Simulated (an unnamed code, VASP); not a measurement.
# ZnS: VASP beside the unnamed code

```
Zn S
1.0
     2.70465   -2.70465    0.00000
     2.70465    0.00000   -2.70465
     9.01568    3.60611    3.60611
Zn S
3 3
Direct
  0.58331 0.58331 0.12503
  0.47217 0.47217 0.79170
  0.02774 0.02774 0.45837
  0.08328 0.08328 0.87503
  0.63885 0.63885 0.54170
  0.19442 0.19442 0.20837
```

Alike in both runs: task single point; functional PBE; k mesh 8 × 8 × 3; occupations gaussian, width 0.05 eV; no spin polarisation.

|  | VASP | unnamed code |
| --- | --- | --- |
| version | VASP 6.6.1 | unnamed code |
| potentials or method | VASP PAW PBE potentials, release 64 (Zn, S) | scalar-relativistic, plane waves, PAW |
| plane-wave cutoff (eV) | 520 | 420 |
| valence electrons in the cell | 54 | 54 |

VASP gave:

| Item | Value |
| --- | --- |
| gap on the k mesh at the Fermi level (eV) | 1.60 |
| least direct gap on the mesh (eV) | 1.60 |
| pressure (GPa) | 0.4 |
| traceless stress, the component that is largest in VASP (GPa) | 0.54 |
| rms of the force components (eV/Å) | 0.177 |

Task: Estimate the unnamed code's values.

Result: gap on the k mesh at the Fermi level (eV): 1.60; least direct gap on the mesh (eV): 1.60; pressure (GPa): 0.2; traceless stress, the component that is largest in VASP (GPa): 0.56; rms of the force components (eV/Å): 0.174.

Atom by atom the forces differ by 0.004 eV/Å (rms over components). With one functional, cell and mesh, what is left measures potentials, basis and numerics.

Run times:

- unnamed code: 9.6 s of wall time on 2 threads of an Intel Xeon Platinum 8259CL (Skylake/Cascade Lake), started by `dft run input.yaml --threads 2 --pin off --max-ram 5120MiB --backend cpu --events-out ev --progress --plain --runs-dir out`.

Each run was timed once on a shared host, so it is rough. A run may also have computed things that aren't shown. The unnamed code was a development build.
